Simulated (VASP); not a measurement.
# SiO2 (P1) in VASP: further runs

SiO2 is run at these levels: PBE; tasks: single point.

Everything below comes from runs of VASP 6.6.1. Logs are shortened: lines on timing, memory, paths and dates and some standing lists are left out, and cuts for length are marked.

## (1) The cell of the first run

The typed cell holds 24 atoms: a = 6.709 Å, b = 6.709 Å, c = 8.376 Å, α = 90.00°, β = 90.00°, γ = 90.00°.

## (2) Single point, PBE

INCAR

```
SYSTEM = SiO2
ALGO = Normal ; EDIFF = 1E-6
ENCUT = 520 ; GGA = PE
ISIF = 2 ; ISMEAR = -1
LASPH = .True. ; LCHARG = .False.
LREAL = Auto ; LWAVE = .False.
NBANDS = 82 ; NELM = 60
PREC = Accurate ; SIGMA = 0.1034
```

KPOINTS

```
Automatic mesh
0
Gamma
  2 2 1
  0.5 0.5 0
```

POSCAR

```
SiO2
1.0
    6.7090950721      0.0000000000      0.0000000000
    0.0000000000      6.7090950721      0.0000000000
    0.0000000000      0.0000000000      8.3761616132
Si O
8 16
Direct
    0.4528024968      0.8661245574      0.4367690320
    0.5713625994      0.8647334607      0.9155919327
    0.7453570036      0.6187184643      0.6021528993
    0.2423383456      0.5577346810      0.6280250123
    0.7811897050      0.5534036946      0.1063451305
    0.4867897928      0.3316041845      0.9373688525
    0.2596098254      0.6224155352      0.1131035961
    0.5135194781      0.3565476378      0.4191388803
    0.6706001259      0.7673021391      0.7594903601
    0.6607256198      0.4000447111      0.5817194349
    0.7045580588      0.7695370157      0.0629725194
    0.5091317031      0.0863299735      0.8909417397
    0.7265722050      0.3827362666      0.9798786579
    0.6228212531      0.4196251461      0.2509866807
    0.2972050595      0.4232624474      0.4661146931
    0.3251265598      0.7817003551      0.5987479984
    0.3355161875      0.7642705827      0.9600301870
    0.3410866854      0.7340589077      0.2731567400
    0.3610694101      0.4280483387      0.7845025327
    0.0135550322      0.5877998385      0.1491629529
    0.4899413356      0.0966350891      0.4248742042
    0.6675020926      0.7482515818      0.4573451632
    0.3258271013      0.3853153029      0.0918189065
   -0.0117910089      0.5932981955      0.6244604918
```

Potentials or basis: VASP PAW PBE potentials, release 64 (Si, O).

Run with:

```sh
> cat potpaw_PBE.64/Si/POTCAR potpaw_PBE.64/O/POTCAR > POTCAR
> mpirun -np 1 vasp_std > vasp.out
```

OUTCAR:

```text
SYSTEM = SiO2
   EDIFF = 1E-6
   ENCUT = 520
   GGA = PE
   ISIF = 2
   ISMEAR = -1
   LASPH = .True.
   LREAL = Auto
   NELM = 60
   PREC = Accurate

 ion  position               nearest neighbor table
   1  0.453  0.866  0.437-  21 1.57  22 1.65  16 1.70  18 1.80   3 2.92   4 2.97
   2  0.571  0.865  0.916-  12 1.56   9 1.61  11 1.65  17 1.76   5 2.98   7 3.12
   3  0.745  0.619  0.602-  22 1.58  10 1.58  24 1.65   9 1.73   8 2.80   1 2.92
   4  0.242  0.558  0.628-  16 1.62  15 1.67  24 1.72  19 1.76   8 2.86   1 2.97
   5  0.781  0.553  0.106-  11 1.58  13 1.60  20 1.62  14 1.84   6 2.85   2 2.98
   6  0.487  0.332  0.937-  19 1.66  13 1.68  12 1.70  23 1.72   5 2.85   7 2.88
   7  0.260  0.622  0.113-  18 1.63  23 1.66  17 1.68  20 1.69   6 2.88   2 3.12
   8  0.514  0.357  0.419-  15 1.57  14 1.64  10 1.71  21 1.75   3 2.80   4 2.86
   9  0.671  0.767  0.759-   2 1.61   3 1.73
  10  0.661  0.400  0.582-   3 1.58   8 1.71
  11  0.705  0.770  0.063-   5 1.58   2 1.65
  12  0.509  0.086  0.891-   2 1.56   6 1.70
  13  0.727  0.383  0.980-   5 1.60   6 1.68
  14  0.623  0.420  0.251-   8 1.64   5 1.84
[... 8 lines left out ...]
  23  0.326  0.385  0.092-   7 1.66   6 1.72
  24  0.988  0.593  0.624-   3 1.65   4 1.72

  LATTYP: Found a simple tetragonal cell.
 ALAT       =     6.7090950721
 C/A-ratio  =     1.2484785986

  Lattice vectors:

 A1 = (   6.7090950721,   0.0000000000,   0.0000000000)
 A2 = (   0.0000000000,   6.7090950721,   0.0000000000)
 A3 = (   0.0000000000,   0.0000000000,   8.3761616132)

Analysis of symmetry for initial positions (statically):
=====================================================================
 Subroutine PRICEL returns:
 Original cell was already a primitive cell.

 Routine SETGRP: Setting up the symmetry group for a
 simple tetragonal supercell.

 Subroutine GETGRP returns: Found  1 space group operations
 (whereof  1 operations were pure point group operations)
 out of a pool of 16 trial point group operations.

The static configuration has the point symmetry C_1 .

Analysis of symmetry for dynamics (positions and initial velocities):
=====================================================================
 Subroutine PRICEL returns:
 Original cell was already a primitive cell.

 Routine SETGRP: Setting up the symmetry group for a
 simple tetragonal supercell.

 Subroutine GETGRP returns: Found  1 space group operations
 (whereof  1 operations were pure point group operations)
 out of a pool of 16 trial point group operations.

The dynamic configuration has the point symmetry C_1 .

 Subroutine INISYM returns: Found  1 space group operations
 (whereof  1 operations are pure point group operations),
 and found     1 'primitive' translations

----------------------------------------------------------------------------------------

                                     Primitive cell

  volume of cell :     377.0274

  direct lattice vectors                    reciprocal lattice vectors
     6.709095072  0.000000000  0.000000000     0.149051398  0.000000000  0.000000000
     0.000000000  6.709095072  0.000000000     0.000000000  0.149051398  0.000000000
     0.000000000  0.000000000  8.376161613     0.000000000  0.000000000  0.119386426

  length of vectors
     6.709095072  6.709095072  8.376161613     0.149051398  0.149051398  0.119386426

  position of ions in fractional coordinates (direct lattice)
     0.452802497  0.866124557  0.436769032
     0.571362599  0.864733461  0.915591933
     0.745357004  0.618718464  0.602152899
     0.242338346  0.557734681  0.628025012
     0.781189705  0.553403695  0.106345131
     0.486789793  0.331604185  0.937368853
[... 16 lines left out ...]
     0.325827101  0.385315303  0.091818907
     0.988208991  0.593298195  0.624460492

  ion indices of the primitive-cell ions
   primitive index   ion index
                 1           1
                 2           2
                 3           3
                 4           4
                 5           5
                 6           6
[... 47 lines left out ...]
   NUPDOWN=      -1.0000    fix difference up-down
   EMIN   =  10.00;   EMAX   =-10.00  energy-range for DOS
   EFERMI =   0.00;   METHOD = LEGACY
   ISMEAR =    -1;   SIGMA  =   0.10  broadening in eV -4-tet -1-fermi 0-gaus
   EFERMI_NEDOS =   21; number of points for ismear=-14 and -15
   IALGO  =     38    algorithm
   IMIX   =      4    mixing-type and parameters
     AMIX     =   0.40;   BMIX     =  1.00
     AMIX_MAG =   1.60;   BMIX_MAG =  1.00
  volume/ion in A,a.u.               =      15.71       106.01
  Fermi-wavevector in a.u.,A,eV,Ry     =   1.142055  2.158172 17.745950  1.304291
  Thomas-Fermi vector in A             =   2.278754
   LORBIT       =      0    0 simple, 1 ext, 2 COOP (PROOUT), +10 PAW based schemes
   GGA     = PE    functional components
[... 5 lines left out ...]
 non-spin polarized calculation
  energy-cutoff  :      520.00
  volume of cell :      377.03
 maximum number of plane-waves:     10162
 NGX is ok and might be reduce to    50
   NGX = 25   NGY = 25   NGZ = 31

 number of electron     127.9999999 magnetization

 Free energy of the ion-electron system (eV)
  ---------------------------------------------------
  ext. energy  EPLUGINS =         0.00000000
  ---------------------------------------------------
  free energy    TOTEN  =      -182.66260238 eV

  energy without entropy =     -182.66260238  energy(sigma->0) =     -182.66260238

 E-fermi :   2.4094     XC(G=0):  -7.9262

 val. band max:       -0.0183323584   @ k =  -0.2500   0.2500   0.0000
 cond. band min:       4.8183428955   @ k =   0.2500   0.2500   0.0000
 fundamental gap:      4.8366752539
 Fermi energy:         2.4094023553

 k-point     1 :       0.2500    0.2500    0.0000
  band No.  band energies     occupation
      1     -19.8596      2.00000
      2     -19.5280      2.00000
      3     -19.0952      2.00000
      4     -18.9194      2.00000
      5     -18.7507      2.00000
      6     -18.5778      2.00000
[... 68 lines left out ...]
     75       8.2639      0.00000
     76       8.5716      0.00000

 k-point     2 :      -0.2500    0.2500    0.0000
  band No.  band energies     occupation
      1     -19.8571      2.00000
      2     -19.5258      2.00000
      3     -19.1228      2.00000
      4     -18.9344      2.00000
      5     -18.7223      2.00000
      6     -18.5281      2.00000
[... 68 lines left out ...]
     75       8.4150      0.00000
     76       8.4790      0.00000
 [bands above 76 left out]

------------------------ aborting loop because EDIFF is reached ----------------------------------------

  FORCE on cell =-STRESS in cart. coord.  units (eV):
  Direction    XX          YY          ZZ          XY          YZ          ZX
  --------------------------------------------------------------------------------------
  -------------------------------------------------------------------------------------
  Total      -13.2809773     -4.9196205     -9.4750346     -3.1594643      3.0111279      2.9686203
  in kB      -56.4374882    -20.9059182    -40.2641417    -13.4261377     12.7957823     12.6151463
  external PRESSURE =     -39.2025160 kB  Pullay stress =       0.0000000 kB

 VOLUME and BASIS-vectors are now :
 -----------------------------------------------------------------------------
  energy-cutoff  :      520.00
  volume of cell :      377.03
      direct lattice vectors                 reciprocal lattice vectors
     6.709095072  0.000000000  0.000000000     0.149051398  0.000000000  0.000000000
     0.000000000  6.709095072  0.000000000     0.000000000  0.149051398  0.000000000
     0.000000000  0.000000000  8.376161613     0.000000000  0.000000000  0.119386426

 POSITION                                       TOTAL-FORCE (eV/Angst)
 -----------------------------------------------------------------------------------
      3.03789      5.81091      3.65845        -1.274548     -2.935997     -1.230461
      3.83333      5.80158      7.66915        -2.181669     -3.331439      0.468580
      5.00067      4.15104      5.04373         2.540684      1.985751      3.371616
      1.62587      3.74189      5.26044        -1.699441     -1.062389      0.844960
      5.24108      3.71284      0.89076         0.128785     -1.519523      3.268662
      3.26592      2.22476      7.85155        -1.394463     -1.404969     -0.387786
[... 16 lines left out ...]
      2.18600      2.58512      0.76909         1.025463     -0.131527     -2.013953
      6.62999      3.98049      5.23058         1.819418     -0.523421      0.421604
 -----------------------------------------------------------------------------------
    total drift:                                0.005618      0.021863     -0.010213

  FREE ENERGIE OF THE ION-ELECTRON SYSTEM (eV)
  ---------------------------------------------------
  free  energy   TOTEN  =      -182.6626023828 eV

  energy  without entropy=     -182.6626023820  energy(sigma->0) =     -182.66260238
```

Wall time 1.8 min (1 thread of Intel Xeon 8259CL, shared host); peak memory 0.36 GiB.

What came out:

* Free energy: -182.6626 eV
* Pressure: -3.9 GPa
* Largest force: 4.665 eV/Å
* Band gap on the k mesh: 4.84 eV

Forces on the atoms (eV/Å):
```
Si  -1.275 -2.936 -1.230
Si  -2.182 -3.331  0.469
Si   2.541  1.986  3.372
Si  -1.699 -1.062  0.845
Si   0.129 -1.520  3.269
Si  -1.394 -1.405 -0.388
Si  -0.882  0.798  0.453
Si   3.135 -3.176 -0.484
O    0.772 -1.248 -1.085
O   -1.040 -1.464 -1.273
O   -0.743  1.997 -0.120
O   -0.023  3.499  0.658
O   -1.199 -0.227 -2.288
O    1.836  1.136  1.063
O   -2.066  0.899  1.167
O    0.475  1.014 -1.114
O    0.519 -0.478  0.568
O    0.971  2.025  1.957
O   -1.038  0.957 -1.430
O    0.502 -0.090 -0.462
O    0.002  1.985 -0.546
O   -0.185  1.296 -1.808
O    1.025 -0.132 -2.014
O    1.819 -0.523  0.422
```

Stress tensor (GPa, compression positive):
```
-5.64 -1.34  1.26
-1.34 -2.09  1.28
 1.26  1.28 -4.03
```

Caveat: the k points lie up to 0.75 Å⁻¹ apart; the atoms stand as in a frame of molecular dynamics; a shifted mesh leaves out Γ, where band edges can lie; forces of over 1 eV/Å act on the atoms, so gaps and moduli don't describe the material at rest. A k mesh can miss the band edges.

## (3) Single point, PBE

INCAR

```
PREC = Accurate ; ENCUT = 520
EDIFF = 1E-6 ; ISMEAR = -1
SIGMA = 0.1034 ; LREAL = Auto
LASPH = T ; NELM = 100
ALGO = Normal ; ISIF = 2
LWAVE = F ; LCHARG = F
GGA = PE ; NBANDS = 82
```

KPOINTS is that of step 2.

POSCAR

```
SiO2
1.0
    6.7090950721      0.0000000000      0.0000000000
    0.0000000000      6.7090950721      0.0000000000
    0.0000000000      0.0000000000      8.3761616132
Si O
8 16
Direct
    0.4936634471      0.8602084093      0.4342048504
    0.5504378698      0.8588876649      0.9560380243
    0.7592471034      0.6180735189      0.6485348840
    0.2496305362      0.5567580963      0.6314641771
    0.7696173544      0.5550150892      0.1432204935
    0.4690096006      0.3361785719      0.9468406134
    0.2593464515      0.6226654944      0.1373871533
    0.5493277350      0.3272696208      0.4454486640
    0.6711070497      0.7368889466      0.7949699764
    0.6544226834      0.3986261890      0.6075166926
    0.6733228478      0.7911275579      0.1079526687
    0.5458786857      0.0908611360      0.9228551641
    0.7024439137      0.4154019238      0.9893696400
    0.6652657254      0.4321775096      0.2926872848
    0.2936111322      0.4114042163      0.4646791907
    0.3428577141      0.7830017228      0.5987622054
    0.3464945682      0.7581001529      0.9819785458
    0.3284337122      0.7728368646      0.2927318160
    0.3495642817      0.4029927987      0.7782673378
    0.0120762933      0.5998478121      0.1676046935
    0.5496569896      0.1008440025      0.3821423401
    0.7372942173      0.7678570574      0.4878542450
    0.3233595555      0.3808214033      0.1051882760
   -0.0009496065      0.5695917197      0.6582438657
```

Potentials or basis: VASP PAW PBE potentials, release 64 (Si, O).

Run with:

```sh
> cat potpaw_PBE.64/Si/POTCAR potpaw_PBE.64/O/POTCAR > POTCAR
> mpirun -np 1 vasp_std > vasp.out
```

It took 1.8 min on 1 thread of Intel Xeon 8259CL, shared host; peak memory 0.36 GiB.

It converged, with:

* Free energy: -182.9327 eV
* Pressure: -7.9 GPa
* Largest force: 5.283 eV/Å
* Band gap on the k mesh: 4.85 eV

Forces on the atoms (eV/Å):
```
Si   0.058 -1.002  0.386
Si   3.438 -0.083 -3.365
Si   1.675  0.305 -1.479
Si  -1.309 -1.829 -0.562
Si   0.519  0.977  0.240
Si   1.040 -1.762 -1.079
Si  -1.510  0.719  1.362
Si  -2.475  1.623 -1.567
O   -1.168  1.446  2.363
O    1.003  0.289  0.385
O    2.356 -2.029  2.188
O   -1.434  2.361  0.007
O   -0.768  0.560 -0.118
O    0.431  1.058 -0.092
O    2.483  0.029  1.184
O    1.048  0.262 -0.941
O   -4.649 -2.385  0.778
O    1.414 -0.548 -0.124
O   -0.300  1.026  1.002
O    0.067 -0.159 -0.809
O   -1.049 -2.916  1.530
O   -3.236  0.633 -0.738
O    0.501  1.352 -0.788
O    1.868  0.073  0.236
```

Stress tensor (GPa, compression positive):
```
-9.73  1.45  0.62
 1.45 -8.66  0.44
 0.62  0.44 -5.20
```

Levels at points of the mesh, in eV from the valence-band top:
```
           k point  band 61  band 62  band 63  band 64  band 65  band 66  band 67  band 68
(0.25, 0.25, 0.00)    -0.34    -0.26    -0.17     0.00     4.89     6.06     6.46     6.76
```

Caveat: the k points lie up to 0.75 Å⁻¹ apart; the atoms stand as in a frame of molecular dynamics; a shifted mesh leaves out Γ, where band edges can lie; forces of over 1 eV/Å act on the atoms, so gaps and moduli don't describe the material at rest. A k mesh can miss the band edges.

## (4) Single point, PBE

INCAR

```
SYSTEM = SiO2
PREC = Accurate
ENCUT = 520
EDIFF = 1E-6
ISMEAR = -1
SIGMA = 0.1034
LREAL = Auto
LASPH = .True.
NELM = 60
ALGO = Normal
ISIF = 2
LWAVE = .False.
LCHARG = .True.
GGA = PE
LELF = .True.
LVHAR = .True.
NBANDS = 82
```

KPOINTS is that of step 3.

POSCAR

```
SiO2
1.0
    6.7090950721      0.0000000000      0.0000000000
    0.0000000000      6.7090950721      0.0000000000
    0.0000000000      0.0000000000      8.3761616132
Si O
8 16
Direct
    0.4974702198      0.8687576994      0.4696844667
    0.5474201752      0.8595338027      0.9812759566
    0.7877014624      0.6350185762      0.6687710026
    0.2671303627      0.6067550029      0.6536837818
    0.7637255017      0.5707780198      0.1588171362
    0.4534456536      0.3601944784      0.9744078943
    0.2382945811      0.6269221042      0.1842220902
    0.5765633008      0.3565640335      0.4711414586
    0.6723009514      0.7782726201      0.8227510784
    0.7102896812      0.4173670174      0.6226306560
    0.6698176061      0.7959068910      0.1395987869
    0.5440353670      0.1017281754      0.9771881654
    0.6787723159      0.4568718981      1.0015517116
    0.6786863133      0.4489302905      0.3176466886
    0.3496449185      0.4543225230      0.5294091978
    0.3579102657      0.8310742269      0.6274154252
    0.3214536352      0.7712320282      1.0103348515
    0.3839082577      0.7480920968      0.3298416539
    0.3697334698      0.4541072928      0.8031362467
    0.0104137740      0.6030473494      0.1875034261
    0.5703116380      0.1007960079      0.4580487074
    0.7095517277      0.7508932197      0.5089166371
    0.3413469291      0.4034293703      0.1437819679
    0.0311030024      0.6837940066      0.6700439007
```

Run with:

```sh
> cat potpaw_PBE.64/Si/POTCAR potpaw_PBE.64/O/POTCAR > POTCAR
> mpirun -np 1 vasp_std > vasp.out
```

It took 1.8 min on 1 thread of Intel Xeon 8259CL, shared host; peak memory 0.36 GiB.

The run converged. Its results:

- Free energy: -182.0885 eV
- Pressure: -3.3 GPa
- Largest force: 6.639 eV/Å
- Band gap on the k mesh: 4.59 eV

Forces in eV/Å, atoms in the order of the input:
```
Si   1.510  0.349  0.933
Si  -0.077  1.013 -1.407
Si  -0.419  3.998  1.295
Si  -0.718  0.630  3.437
Si  -0.208  0.440  1.298
Si   2.226 -2.622 -1.503
Si   5.858  2.646 -1.664
Si  -2.049 -2.244  0.826
O    1.160 -1.386 -1.293
O    1.297 -1.528  1.653
O    1.873 -0.703  0.938
O   -1.840  3.028 -0.480
O    0.892 -0.398  0.163
O    0.918  0.176 -1.799
O    1.272 -2.566 -4.095
O   -0.118 -0.013  0.188
O   -1.400 -1.450  1.968
O   -2.917 -0.795 -2.335
O   -1.041 -0.002  1.993
O   -3.279 -0.392  0.100
O   -0.883  2.270 -0.386
O   -0.417  1.156 -0.511
O   -1.410  0.627  0.181
O   -0.231 -2.234  0.500
```

Stress tensor (GPa, compression positive):
```
-2.72  2.08  0.50
 2.08 -6.70  0.01
 0.50  0.01 -0.56
```

Levels at points of the mesh, in eV from the valence-band top:
| k point | band 60 | band 61 | band 62 | band 63 | band 64 | band 65 | band 66 | band 67 | band 68 | band 69 |
| --- | --- | --- | --- | --- | --- | --- | --- | --- | --- | --- |
| (0.25, 0.25, 0.00) | -0.58 | -0.43 | -0.38 | -0.17 | 0.00 | 4.59 | 5.74 | 5.97 | 6.51 | 7.00 |

Caveat: the k points lie up to 0.75 Å⁻¹ apart; the atoms stand as in a frame of molecular dynamics; a shifted mesh leaves out Γ, where band edges can lie; forces of over 1 eV/Å act on the atoms, so gaps and moduli don't describe the material at rest. A k mesh can miss the band edges.

## (5) Summary

| cell | gap on the mesh (eV) | pressure (GPa) | largest force (eV/Å) |
| --- | --- | --- | --- |
| as given, atomic positions A | 4.84 | -3.9 | 4.67 |
| as given, atomic positions B | 4.85 | -7.9 | 5.28 |
| as given, atomic positions C | 4.59 | -3.3 | 6.64 |

Alike in all rows: task single point; level PBE; potentials or basis VASP PAW PBE potentials, release 64 (Si, O); no spin polarisation; k mesh 2 × 2 × 1, shifted; cutoff (eV) 520; smearing fermi-dirac 0.1034 eV.

Caveats: all runs use coarse meshes; the atoms stand as in a frame of molecular dynamics; a shifted mesh leaves out Γ, where band edges can lie; forces of over 1 eV/Å act on the atoms, so gaps and moduli don't describe the material at rest.

Total energies depend on the potentials used, so only differences within one code and one set of settings carry meaning.
